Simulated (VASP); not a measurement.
# TiCo3 (Pm-3m) in VASP: a series of runs

TiCo3 is run at these levels: PBEsol; tasks: single point.

Everything below comes from runs of VASP 6.6.1. Logs are shortened: lines on timing, memory, paths and dates and some standing lists are left out, and cuts for length are marked.

### 1 The cell of the first run

Symmetry: Pm-3m, No. 221, cubic system. The conventional cell has a = 3.614 Å, b = 3.614 Å, c = 3.614 Å, α = 90.00°, β = 90.00°, γ = 90.00°. Ti (site symmetry m-3m) has 12 Co at 2.56 Å within 3.4 Å. Co (site symmetry 4/mmm) has 4 Ti at 2.56 Å and 8 Co at 2.56 Å within 3.4 Å.

### 2 Single point, PBEsol, collinear spin, ferrimagnetic start

Input file INCAR:

```
SYSTEM = TiCo3
  PREC = Accurate
  ENCUT = 520
  EDIFF = 1E-6
  ISMEAR = 1
  SIGMA = 0.02
  LREAL = .False.
  LASPH = .True.
  NELM = 150
  ALGO = Normal
  ISIF = 2
  LWAVE = .False.
  LCHARG = .False.
  ISPIN = 2
  MAGMOM = -0.42 1.21 1.21 1.21
  LORBIT = 11
  LMAXMIX = 4
  GGA = PS
  NBANDS = 32
```

Input file KPOINTS:

```
Automatic mesh
0
Gamma
  12 12 12
  0 0 0
```

Input file POSCAR:

```
TiCo3
1.0
    3.6140000000      0.0000000000      0.0000000000
    0.0000000000      3.6140000000      0.0000000000
    0.0000000000      0.0000000000      3.6140000000
Ti Co
1 3
Direct
    0.0000000000      0.0000000000      0.0000000000
    0.0000000000      0.5000000000      0.5000000000
    0.5000000000      0.0000000000      0.5000000000
    0.5000000000      0.5000000000      0.0000000000
```

Potentials or basis: VASP PAW PBE potentials, release 64 (Ti_sv, Co).

The run is started by

```console
> cat potpaw_PBE.64/Ti_sv/POTCAR potpaw_PBE.64/Co/POTCAR > POTCAR
> mpirun -np 1 vasp_std > vasp.out
```

OUTCAR:

```text
SYSTEM = TiCo3
   PREC = Accurate
   ENCUT = 520
   EDIFF = 1E-6
   ISMEAR = 1
   LREAL = .False.
   LASPH = .True.
   NELM = 150
   ISIF = 2
   ISPIN = 2
   LORBIT = 11
   GGA = PS

 ion  position               nearest neighbor table
   1  0.000  0.000  0.000-   2 2.56   3 2.56   4 2.56   2 2.56   3 2.56   2 2.56   4 2.56   2 2.56
                             3 2.56   4 2.56   3 2.56   4 2.56
   2  0.000  0.500  0.500-   1 2.56   3 2.56   4 2.56   1 2.56   4 2.56   1 2.56   3 2.56   1 2.56
                             3 2.56   4 2.56   4 2.56   3 2.56
   3  0.500  0.000  0.500-   1 2.56   2 2.56   4 2.56   1 2.56   4 2.56   2 2.56   4 2.56   4 2.56
                             1 2.56   2 2.56   1 2.56   2 2.56
   4  0.500  0.500  0.000-   1 2.56   2 2.56   3 2.56   2 2.56   3 2.56   1 2.56   3 2.56   3 2.56
                             1 2.56   2 2.56   2 2.56   1 2.56

  LATTYP: Found a simple cubic cell.
 ALAT       =     3.6140000000

  Lattice vectors:

 A1 = (   3.6140000000,   0.0000000000,   0.0000000000)
 A2 = (   0.0000000000,   3.6140000000,   0.0000000000)
 A3 = (   0.0000000000,   0.0000000000,   3.6140000000)

Analysis of symmetry for initial positions (statically):
=====================================================================
 Subroutine PRICEL returns:
 Original cell was already a primitive cell.

 Routine SETGRP: Setting up the symmetry group for a
 simple cubic supercell.

 Subroutine GETGRP returns: Found 48 space group operations
 (whereof 48 operations were pure point group operations)
 out of a pool of 48 trial point group operations.

The static configuration has the point symmetry O_h .

Analysis of symmetry for dynamics (positions and initial velocities):
=====================================================================
 Subroutine PRICEL returns:
 Original cell was already a primitive cell.

 Routine SETGRP: Setting up the symmetry group for a
 simple cubic supercell.

 Subroutine GETGRP returns: Found 48 space group operations
 (whereof 48 operations were pure point group operations)
 out of a pool of 48 trial point group operations.

The dynamic configuration has the point symmetry O_h .

Analysis of structural, dynamic, and magnetic symmetry:
=====================================================================
 Subroutine PRICEL returns:
 Original cell was already a primitive cell.

 Routine SETGRP: Setting up the symmetry group for a
 simple cubic supercell.

 Subroutine GETGRP returns: Found 48 space group operations
 (whereof 48 operations were pure point group operations)
 out of a pool of 48 trial point group operations.

The overall configuration has the point symmetry O_h .
[... 133 lines left out ...]
   LRPA    =     F    only Hartree local field effects (RPA)
 spin polarized calculation
 Methfessel and Paxton  Order N= 1 SIGMA  =   0.02
  energy-cutoff  :      520.00
  volume of cell :       47.20
 maximum number of plane-waves:      1328
 NGX is ok and might be reduce to    28
   NGX = 13   NGY = 13   NGZ = 13

 number of electron      39.0000030 magnetization       0.9699755

 Free energy of the ion-electron system (eV)
  ---------------------------------------------------
  ext. energy  EPLUGINS =         0.00000000
  ---------------------------------------------------
  free energy    TOTEN  =       -32.54457160 eV

  energy without entropy =      -32.54450322  energy(sigma->0) =      -32.54454881

 E-fermi :   9.6862     XC(G=0): -13.2551

 val. band max:        9.6852269079   @ k =   0.3333   0.1667   0.0833
 cond. band min:       9.6894888878   @ k =   0.3333   0.0833   0.0833
 fundamental gap:      0.0042619800
 Fermi energy:         9.6861940836

 spin component 1

 k-point     1 :       0.0000    0.0000    0.0000
  band No.  band energies     occupation
      1     -46.5526      1.00000
      2     -22.8968      1.00000
      3     -22.8968      1.00000
      4     -22.8968      1.00000
      5       1.8134      1.00000
      6       5.4899      1.00000
[... 805 lines left out ...]
     30      21.2176      0.00000
     31      21.7377      0.00000

 [... further k-points ...]

 spin component 2

 k-point     1 :       0.0000    0.0000    0.0000
  band No.  band energies     occupation
      1     -46.6777      1.00000
      2     -23.0232      1.00000
      3     -23.0232      1.00000
      4     -23.0232      1.00000
      5       1.8159      1.00000
      6       5.6657      1.00000
[... 805 lines left out ...]
     30      21.3233      0.00000
     31      21.7897      0.00000

 [... further k-points ...]

 [bands above 31 left out]

------------------------ aborting loop because EDIFF is reached ----------------------------------------

  FORCE on cell =-STRESS in cart. coord.  units (eV):
  Direction    XX          YY          ZZ          XY          YZ          ZX
  --------------------------------------------------------------------------------------
  -------------------------------------------------------------------------------------
  Total       -4.0589480     -4.0589480     -4.0589480      0.0000000      0.0000000     -0.0000000
  in kB     -137.7715746   -137.7715746   -137.7715746      0.0000000      0.0000000     -0.0000000
  external PRESSURE =    -137.7715746 kB  Pullay stress =       0.0000000 kB

 VOLUME and BASIS-vectors are now :
 -----------------------------------------------------------------------------
  energy-cutoff  :      520.00
  volume of cell :       47.20
      direct lattice vectors                 reciprocal lattice vectors
     3.614000000  0.000000000  0.000000000     0.276701716  0.000000000  0.000000000
     0.000000000  3.614000000  0.000000000     0.000000000  0.276701716  0.000000000
     0.000000000  0.000000000  3.614000000     0.000000000  0.000000000  0.276701716

 POSITION                                       TOTAL-FORCE (eV/Angst)
 -----------------------------------------------------------------------------------
      0.00000      0.00000      0.00000         0.000000      0.000000      0.000000
      0.00000      1.80700      1.80700         0.000000      0.000000      0.000000
      1.80700      0.00000      1.80700         0.000000      0.000000      0.000000
      1.80700      1.80700      0.00000         0.000000      0.000000      0.000000
 -----------------------------------------------------------------------------------
    total drift:                                0.000000      0.000000      0.000000

  FREE ENERGIE OF THE ION-ELECTRON SYSTEM (eV)
  ---------------------------------------------------
  free  energy   TOTEN  =       -32.5445716017 eV

  energy  without entropy=      -32.5445032153  energy(sigma->0) =      -32.54454881

 total charge

# of ion       s       p       d       tot
------------------------------------------
    1        2.262   6.187   1.911  10.361
    2        0.497   0.491   7.305   8.294
    3        0.497   0.491   7.305   8.294
    4        0.497   0.491   7.305   8.294
--------------------------------------------------
tot          3.755   7.661  23.827  35.243

 magnetization (x)

# of ion       s       p       d       tot
------------------------------------------
    1       -0.002  -0.010  -0.129  -0.141
    2       -0.001  -0.005   0.417   0.411
    3       -0.001  -0.005   0.417   0.411
    4       -0.001  -0.005   0.417   0.411
--------------------------------------------------
tot         -0.006  -0.023   1.121   1.092
```

Wall time 15 min (1 thread of Intel Xeon 6975P-C (Granite Rapids), shared host); peak memory 0.32 GiB.

What came out:

| Item | Value |
| --- | --- |
| Free energy | -32.5446 eV |
| Pressure | -13.8 GPa |
| Band gap on the k mesh | zero (filled and empty bands overlap) |
| Net moment | 0.97 μB per cell |
| Site moments | Ti -0.14; Co +0.41 μB |
| Valence electrons inside the program's atomic spheres | Ti 10.36; Co 8.29 |

Levels at points of the mesh, in eV from the Fermi level:
Spin up:
| k point | band 17 | band 18 | band 19 | band 20 | band 21 | band 22 | band 23 | band 24 |
| --- | --- | --- | --- | --- | --- | --- | --- | --- |
| (0.00, 0.00, 0.00) | 0.17 | 0.43 | 0.43 | 0.43 | 2.34 | 2.34 | 3.20 | 3.20 |
| (0.50, 0.00, 0.00) | -0.72 | -0.72 | -0.72 | -0.22 | 0.43 | 1.15 | 1.15 | 1.77 |
| (0.50, 0.50, 0.00) | -1.06 | -1.04 | -1.04 | -0.54 | -0.52 | 1.63 | 1.63 | 1.86 |
| (0.50, 0.50, 0.50) | -0.03 | 0.22 | 0.22 | 0.22 | 0.76 | 0.76 | 0.76 | 1.96 |
Spin down:
```csv
k point,band 15,band 16,band 17,band 18,band 19,band 20,band 21,band 22,band 23,band 24
"(0.00, 0.00, 0.00)",0.15,0.15,0.66,0.79,0.79,0.79,2.50,2.50,3.20,3.20
"(0.50, 0.00, 0.00)",-0.82,-0.49,-0.41,-0.41,-0.26,0.31,0.79,1.15,1.15,1.92
"(0.50, 0.50, 0.00)",-1.43,-1.15,-0.62,-0.54,-0.54,-0.22,-0.20,1.63,1.63,2.13
"(0.50, 0.50, 0.50)",-0.79,-0.79,0.01,0.63,0.63,0.63,0.73,0.73,0.73,2.15
```

Caveat: the cell stands under tension; the PAW data sets were made with another functional, which shifts forces and pressure a little.

### 3 Single point, PBEsol, collinear spin, ferrimagnetic start

Input file INCAR:

```
PREC = Accurate
ENCUT = 520
EDIFF = 1E-6
ISMEAR = 1
SIGMA = 0.2
LREAL = F
LASPH = T
NELM = 150
ALGO = Fast
ISIF = 2
LWAVE = F
LCHARG = F
ISPIN = 2
MAGMOM = -0.42 1.21 1.21 1.21
LORBIT = 11
LMAXMIX = 4
GGA = PS
NBANDS = 32
```

Input file KPOINTS:

```
regular mesh
0
Gamma
  12 12 12
```

POSCAR is that of step 2.

Potentials or basis: VASP PAW PBE potentials, release 64 (Ti_sv, Co).

The run is started by

```console
> cat potpaw_PBE.64/Ti_sv/POTCAR potpaw_PBE.64/Co/POTCAR > POTCAR
> mpirun -np 1 vasp_std > vasp.out
```

Wall time 6.8 min (1 thread of Intel Xeon 6975P-C (Granite Rapids), shared host); peak memory 0.31 GiB.

The run converged. Its results:

* Free energy: -32.5295 eV
* Pressure: -15.5 GPa
* Net moment: 0.00 μB per cell
* Valence electrons inside the program's atomic spheres: Ti 10.36; Co 8.29

Levels at points of the mesh, in eV from the Fermi level:
Spin up:
| k point | band 17 | band 18 | band 19 | band 20 | band 21 | band 22 | band 23 | band 24 |
| --- | --- | --- | --- | --- | --- | --- | --- | --- |
| (0.00, 0.00, 0.00) | 0.44 | 0.66 | 0.66 | 0.66 | 2.45 | 2.45 | 3.25 | 3.25 |
| (0.50, 0.00, 0.00) | -0.52 | -0.52 | -0.45 | 0.11 | 0.67 | 1.18 | 1.18 | 1.88 |
| (0.50, 0.50, 0.00) | -0.81 | -0.72 | -0.72 | -0.33 | -0.32 | 1.67 | 1.67 | 2.06 |
| (0.50, 0.50, 0.50) | 0.05 | 0.47 | 0.47 | 0.47 | 0.79 | 0.79 | 0.79 | 2.10 |
Spin down:
| k point | band 18 | band 19 | band 20 | band 21 | band 22 | band 23 |
| --- | --- | --- | --- | --- | --- | --- |
| (0.00, 0.00, 0.00) | 0.66 | 0.66 | 0.66 | 2.46 | 2.46 | 3.25 |
| (0.50, 0.00, 0.00) | -0.52 | -0.45 | 0.11 | 0.66 | 1.19 | 1.19 |
| (0.50, 0.50, 0.00) | -0.72 | -0.72 | -0.33 | -0.32 | 1.67 | 1.67 |
| (0.50, 0.50, 0.50) | 0.47 | 0.47 | 0.47 | 0.79 | 0.79 | 0.79 |

Caveat: the cell stands under tension; the PAW data sets were made with another functional, which shifts forces and pressure a little.

### 4 Single point, PBEsol

Input file INCAR:

```
PREC = Accurate
ENCUT = 520
EDIFF = 1E-7
ISMEAR = 0
SIGMA = 0.1
LREAL = False
LASPH = True
NELM = 100
ALGO = Fast
ISIF = 2
LWAVE = False
LCHARG = True
GGA = PS
LELF = True
LVHAR = True
NBANDS = 28
```

Input file KPOINTS:

```
Automatic mesh
0
Gamma
  12 12 12
```

POSCAR is that of step 3.

Potentials or basis: VASP PAW PBE potentials, release 64 (Ti_sv, Co).

The run is started by

```console
> cat potpaw_PBE.64/Ti_sv/POTCAR potpaw_PBE.64/Co/POTCAR > POTCAR
> mpirun -np 1 vasp_std > vasp.out
```

OUTCAR:

```text
PREC = Accurate
   ENCUT = 520
   EDIFF = 1E-7
   ISMEAR = 0
   LREAL = False
   LASPH = True
   NELM = 100
   ISIF = 2
   GGA = PS

 ion  position               nearest neighbor table
   1  0.000  0.000  0.000-   2 2.56   3 2.56   4 2.56   2 2.56   3 2.56   2 2.56   4 2.56   2 2.56
                             3 2.56   4 2.56   3 2.56   4 2.56
   2  0.000  0.500  0.500-   1 2.56   3 2.56   4 2.56   1 2.56   4 2.56   1 2.56   3 2.56   1 2.56
                             3 2.56   4 2.56   4 2.56   3 2.56
   3  0.500  0.000  0.500-   1 2.56   2 2.56   4 2.56   1 2.56   4 2.56   2 2.56   4 2.56   4 2.56
                             1 2.56   2 2.56   1 2.56   2 2.56
   4  0.500  0.500  0.000-   1 2.56   2 2.56   3 2.56   2 2.56   3 2.56   1 2.56   3 2.56   3 2.56
                             1 2.56   2 2.56   2 2.56   1 2.56

  LATTYP: Found a simple cubic cell.
 ALAT       =     3.6140000000

  Lattice vectors:

 A1 = (   3.6140000000,   0.0000000000,   0.0000000000)
 A2 = (   0.0000000000,   3.6140000000,   0.0000000000)
 A3 = (   0.0000000000,   0.0000000000,   3.6140000000)

Analysis of symmetry for initial positions (statically):
=====================================================================
[... 181 lines left out ...]
 cond. band min:       9.6413208856   @ k =   0.3333   0.0833   0.0833
 fundamental gap:      0.0084464338
 Fermi energy:         9.6405384408

 k-point     1 :       0.0000    0.0000    0.0000
  band No.  band energies     occupation
      1     -46.6259      2.00000
      2     -22.9707      2.00000
      3     -22.9707      2.00000
      4     -22.9707      2.00000
      5       1.8156      2.00000
      6       5.5728      2.00000
[... 733 lines left out ...]
     27      14.4036      0.00000
     28      15.5189      0.00000

 [... further k-points ...]

------------------------ aborting loop because EDIFF is reached ----------------------------------------

  FORCE on cell =-STRESS in cart. coord.  units (eV):
  Direction    XX          YY          ZZ          XY          YZ          ZX
  --------------------------------------------------------------------------------------
  -------------------------------------------------------------------------------------
  Total       -4.5461351     -4.5461351     -4.5461351     -0.0000000     -0.0000000      0.0000000
  in kB     -154.3080107   -154.3080107   -154.3080107     -0.0000000     -0.0000000      0.0000000
  external PRESSURE =    -154.3080107 kB  Pullay stress =       0.0000000 kB

 VOLUME and BASIS-vectors are now :
 -----------------------------------------------------------------------------
  energy-cutoff  :      520.00
  volume of cell :       47.20
      direct lattice vectors                 reciprocal lattice vectors
     3.614000000  0.000000000  0.000000000     0.276701716  0.000000000  0.000000000
     0.000000000  3.614000000  0.000000000     0.000000000  0.276701716  0.000000000
     0.000000000  0.000000000  3.614000000     0.000000000  0.000000000  0.276701716

 POSITION                                       TOTAL-FORCE (eV/Angst)
 -----------------------------------------------------------------------------------
      0.00000      0.00000      0.00000         0.000000      0.000000      0.000000
      0.00000      1.80700      1.80700         0.000000      0.000000      0.000000
      1.80700      0.00000      1.80700         0.000000      0.000000      0.000000
      1.80700      1.80700      0.00000         0.000000      0.000000      0.000000
 -----------------------------------------------------------------------------------
    total drift:                                0.000000      0.000000      0.000000

  FREE ENERGIE OF THE ION-ELECTRON SYSTEM (eV)
  ---------------------------------------------------
  free  energy   TOTEN  =       -32.5451355946 eV

  energy  without entropy=      -32.5131972675  energy(sigma->0) =      -32.52916643
```

Run time: 7.7 min. Hardware: 1 thread of Intel Xeon 8259CL, shared host; peak memory 0.23 GiB.

What came out:

```
Free energy            : -32.5451 eV
Pressure               : -15.4 GPa
Band gap on the k mesh : zero (an odd number of electrons rules out a gap without spin polarisation)
```

Caveat: the cell stands under tension; the PAW data sets were made with another functional, which shifts forces and pressure a little; the run has no spin polarisation. Spin polarisation is off, so any magnetic state and its effect on volume and gap are missing.

### 5 Single point, PBEsol, collinear spin, ferrimagnetic start

Input file INCAR:

```
SYSTEM = TiCo3
PREC = Accurate ; ENCUT = 520
EDIFF = 1E-6 ; ISMEAR = -1
SIGMA = 0.8 ; LREAL = .FALSE.
LASPH = .TRUE. ; NELM = 150
ALGO = Normal ; ISIF = 2
LWAVE = .FALSE. ; LCHARG = .FALSE.
ISPIN = 2 ; MAGMOM = -0.42 1.21 1.21 1.21
LORBIT = 11 ; LMAXMIX = 4
GGA = PS ; NBANDS = 32
```

Input file KPOINTS:

```
regular mesh
0
G
  12 12 12
  0 0 0
```

POSCAR is that of step 4.

The run is started by

```console
> cat potpaw_PBE.64/Ti_sv/POTCAR potpaw_PBE.64/Co/POTCAR > POTCAR
> mpirun -np 1 vasp_std > vasp.out
```

Wall time 9.4 min (1 thread of Intel Xeon 8259CL, shared host); peak memory 0.31 GiB.

The run converged. Its results:

* Free energy: -38.1363 eV
* Pressure: 6.9 GPa
* Net moment: 0.00 μB per cell
* Valence electrons inside the program's atomic spheres: Ti 10.44; Co 8.28

Levels at points of the mesh, in eV from the Fermi level:
Spin up:
```tsv
k point	band 18	band 19	band 20	band 21	band 22	band 23	band 24	band 25
(0.00, 0.00, 0.00)	0.12	0.12	0.12	2.18	2.18	2.66	2.66	2.66
(0.50, 0.00, 0.00)	-1.12	-1.04	-0.49	0.12	0.95	0.95	1.59	2.30
(0.50, 0.50, 0.00)	-1.33	-1.33	-0.96	-0.87	1.48	1.48	1.49	1.49
(0.50, 0.50, 0.50)	-0.10	-0.10	-0.10	0.24	0.24	0.24	1.75	1.75
```
Spin down:
| k point | band 19 | band 20 | band 21 | band 22 | band 23 | band 24 |
| --- | --- | --- | --- | --- | --- | --- |
| (0.00, 0.00, 0.00) | 0.12 | 0.12 | 2.18 | 2.18 | 2.66 | 2.66 |
| (0.50, 0.00, 0.00) | -1.04 | -0.49 | 0.12 | 0.95 | 0.95 | 1.59 |
| (0.50, 0.50, 0.00) | -1.33 | -0.96 | -0.87 | 1.48 | 1.48 | 1.49 |
| (0.50, 0.50, 0.50) | -0.10 | -0.10 | 0.24 | 0.24 | 0.24 | 1.75 |

Caveat: the cell stands under pressure; so wide a smearing shifts energies and pressures; the PAW data sets were made with another functional, which shifts forces and pressure a little.

### 6 The runs side by side

```tsv
spin	smearing	gap on the mesh (eV)	pressure (GPa)	moment (μB)
collinear, ferrimagnetic start	methfessel-paxton 0.02 eV	none	-13.8	0.97
collinear, ferrimagnetic start	methfessel-paxton 0.2 eV	none	-15.5	0.00
off	gaussian 0.1 eV	none	-15.4	-
collinear, ferrimagnetic start	fermi-dirac 0.8 eV	none	6.9	0.00
```

Alike in all rows: task single point; level PBEsol; potentials or basis VASP PAW PBE potentials, release 64 (Ti_sv, Co); cell as given; k mesh 12 × 12 × 12; cutoff (eV) 520.

Caveats: the PAW data sets were made with another functional, which shifts forces and pressure a little; the cell stands under tension (at least some runs); the cell stands under pressure (at least some runs); so wide a smearing shifts energies and pressures (at least some runs).

Absolute energies hang on the potentials; compare differences alone.
